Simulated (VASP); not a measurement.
**GeSe: equation of state with revPBE**

GeSe:

```xyz
8
Lattice="10.7900 0.0000 0.0000 0.0000 3.8200 0.0000 0.0000 0.0000 4.3800" Properties=species:S:1:pos:R:3 pbc="T T T"
Se    1.5969    0.9550    2.2031
Se    6.9919    0.9550    4.3669
Se    3.7981    2.8650    0.0131
Se    9.1931    2.8650    2.1769
Ge    9.4844    0.9550    0.4643
Ge    4.0894    0.9550    1.7257
Ge    6.7006    2.8650    2.6543
Ge    1.3056    2.8650    3.9157
```

```json
{
 "Program": "VASP 6.6.1",
 "Task": "equation of state",
 "Functional": "revPBE",
 "Potentials or basis": "VASP PAW PBE potentials, release 64 (Se, Ge_d)",
 "Cutoff": "650 eV",
 "k mesh": "4 × 9 × 8",
 "Occupations": "gaussian, width 0.03 eV",
 "Spin": "no spin polarisation"
}
```

* Equilibrium volume: 24.41 Å³/atom
* Bulk modulus at fixed shape and positions: 49 GPa
* Pressure derivative of the bulk modulus: 4.2

Energy against volume, from the lowest point:
| volume (Å³/atom) | energy (meV/atom) |
| --- | --- |
| 20.536 | 128.18 |
| 21.213 | 82.44 |
| 21.890 | 48.43 |
| 22.567 | 24.48 |
| 23.244 | 9.18 |
| 23.921 | 1.36 |
| 24.598 | 0.00 |

It took 11 min on 8 MPI ranks on Intel(R) Xeon(R) Platinum 8488C (Sapphire Rapids), with other jobs on the host, peak memory 0.91 GiB a rank.

Caveat: the cell was scaled at fixed shape and fractional positions, which overstates the stiffness of a crystal with free parameters, most of all of layers and chains; the PAW data sets were made with another functional, which shifts forces and pressure a little.
